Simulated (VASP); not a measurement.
**Si16C16O (a cell with a defect): single point with PBE**

System: Si16C16O (a cell with a defect).

```xyz
33
Lattice="-4.3797 4.3797 -4.3797 4.3797 4.3797 4.3797 4.3797 -4.3797 -4.3797" Properties=species:S:1:pos:R:3 pbc="T T T"
Si    3.2263   -3.2663   -3.2478
Si    3.2427   -1.1151   -1.1001
Si    2.9429    0.8632    0.8718
Si    3.2480    3.3509    3.3634
Si    1.1355   -1.0322   -3.2735
Si    0.9716    1.0780   -1.1468
Si    1.0412    3.2661    1.0933
Si    5.4153    1.1011   -1.0873
Si   -1.1498    1.0772   -3.2735
Si   -1.1554    3.2653   -1.1134
Si    3.2399    1.0976   -3.2866
Si    3.2196    3.2469   -1.0935
Si   -3.3977    3.2276   -3.2837
Si    1.0419    1.0749   -5.4748
Si    1.0378    3.2736   -3.2704
Si    1.1177    5.4548   -1.0229
C    -0.0714    0.0529    0.0695
C     4.3335   -2.1902   -2.1697
C     4.3201   -0.0116    0.0041
C     4.6216    2.4343    2.4542
C     2.1405   -2.1912   -4.3703
C     2.1852    0.0301   -2.1781
C     2.0222    2.1582   -0.1109
C     2.1325    4.3824    2.2058
C    -0.0592   -0.0337   -4.3610
C    -0.0793    2.1787   -2.2182
C    -0.0617    4.3740   -0.0104
C     4.3073    2.1587   -2.1837
C    -2.2080    2.1851   -4.3472
C    -2.3312    4.2707   -2.2006
C     2.1404    2.1855   -4.3740
C     2.1394    4.3674   -2.1764
O     3.3848    2.0352    1.8911
```

| Item | Value |
| --- | --- |
| Program | VASP 6.6.1 |
| Task | single point |
| Functional | PBE |
| Potentials or basis | VASP PAW PBE potentials, release 64 (Si, C, O) |
| Cutoff | 520 eV |
| k mesh | 1 × 1 × 1, shifted |
| Occupations | fermi-dirac, width 0.01 eV |
| Spin | no spin polarisation |
| Dipole correction | no |
| Further INCAR settings | LREAL = Auto; ALGO = Normal; EDIFF = 1e-06; NBANDS = 89 |

```yaml
Pressure: 6.9 GPa
Largest_force: 0.096 eV/Å
Band_gap_on_the_k_mesh: 3.11 eV
```

Forces in eV/Å, atoms in the order of the input:
```
Si   0.002  0.002  0.000
Si   0.003  0.001 -0.004
Si  -0.013  0.007 -0.010
Si  -0.008  0.005  0.007
Si  -0.006  0.001  0.001
Si   0.003  0.009  0.003
Si   0.007 -0.007  0.004
Si   0.001  0.000 -0.003
Si  -0.001  0.003  0.004
Si  -0.002  0.002 -0.003
Si  -0.001  0.003  0.002
Si  -0.001 -0.001  0.001
Si   0.004  0.004  0.005
Si   0.002  0.002 -0.003
Si  -0.001  0.002  0.000
Si  -0.002  0.006 -0.001
C   -0.001  0.010  0.001
C    0.003  0.000 -0.006
C   -0.004  0.000 -0.001
C    0.071  0.039  0.042
C    0.003  0.000  0.007
C   -0.001 -0.004 -0.005
C    0.002  0.005 -0.008
C    0.006 -0.003 -0.002
C   -0.005  0.000  0.003
C   -0.002 -0.003 -0.003
C    0.000  0.005 -0.005
C   -0.004 -0.005 -0.003
C    0.005  0.003 -0.008
C   -0.011 -0.020  0.007
C    0.012  0.000 -0.003
C   -0.001  0.008  0.000
O   -0.057 -0.075 -0.019
```

Stress tensor (GPa, compression positive):
```
7.22 3.96 4.25
3.96 6.86 3.80
4.25 3.80 6.53
```

Levels at points of the mesh, in eV from the valence-band top:
| k point | band 65 | band 66 | band 67 | band 68 | band 69 | band 70 |
| --- | --- | --- | --- | --- | --- | --- |
| (0.25, 0.25, 0.25) | -0.36 | -0.06 | 0.00 | 3.11 | 3.64 | 3.66 |

Wall time 88 s on 1 thread of Intel Xeon 8481C (shared host), peak memory 0.4 GiB.

Caveat: the k points lie up to 1.01 Å⁻¹ apart.
